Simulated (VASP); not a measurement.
Here is a VASP 6.6.1 calculation.

File INCAR:

```
PREC     = Accurate       # precision mode
ENCUT    = 500            # plane-wave cutoff, eV
EDIFF    = 1E-7           # SCF threshold, eV
ISMEAR   = 1              # smearing method
SIGMA    = 0.02           # smearing width, eV
LREAL    = False          # projectors in reciprocal space
LASPH    = True           # aspherical terms in the spheres
NELM     = 120            # most SCF steps
ALGO     = Normal         # electronic algorithm
ISIF     = 3              # what is computed and relaxed
LWAVE    = False          # write WAVECAR
LCHARG   = False          # write CHGCAR
GGA      = PE             # functional
IVDW     = 13             # dispersion correction
IBRION   = 2              # ionic algorithm
NSW      = 70             # ionic steps
EDIFFG   = -0.02          # ionic threshold
GGA_COMPAT= False        
NELMIN   = 4
```

KPOINTS

```
Automatic mesh
0
Gamma
  8 8 8
```

File POSCAR:

```
H
1.0
   -1.7030551077      1.7030551077      2.1395708916
    1.7030551077     -1.7030551077      2.1395708916
    1.7030551077      1.7030551077     -2.1395708916
H
2
Direct
    0.9122555667      0.9122555667      0.0000000000
    0.0877444333      0.0877444333      0.0000000000
```

Potentials or basis: VASP PAW PBE potentials, release 64 (H).

Launch:

```sh
$ cat potpaw_PBE.64/H/POTCAR > POTCAR
$ mpirun -np 1 vasp_std > vasp.out
```

**Question.** Estimate the dispersion energy per atom.

**Answer.** -0.017 eV.

**Question.** What does it give for the relaxed cell?

**Answer.** a = 3.186 Å, b = 3.186 Å, c = 3.186 Å, α = 116.14°, β = 116.14°, γ = 96.82°.

**Question.** Predict the relaxed volume.

**Answer.** 12.00 Å³/atom.

**Question.** Predict the space group after relaxing (to 0.1 Å).

**Answer.** I4/mmm (No. 139).

Final structure:
```
H
1.0
    -1.68479    1.68479    2.11450
     1.68479   -1.68479    2.11450
     1.68479    1.68479   -2.11450
H
2
Direct
  0.91139 0.91139 0.00000
  0.08861 0.08861 0.00000
```

Timing: the PBE+D4 cell relaxation behind this (2 atoms in its input) took 17 s (wall time) on one MPI rank of AMD EPYC 7R13 (Zen 3). The host was shared with other jobs, which can slow a run.
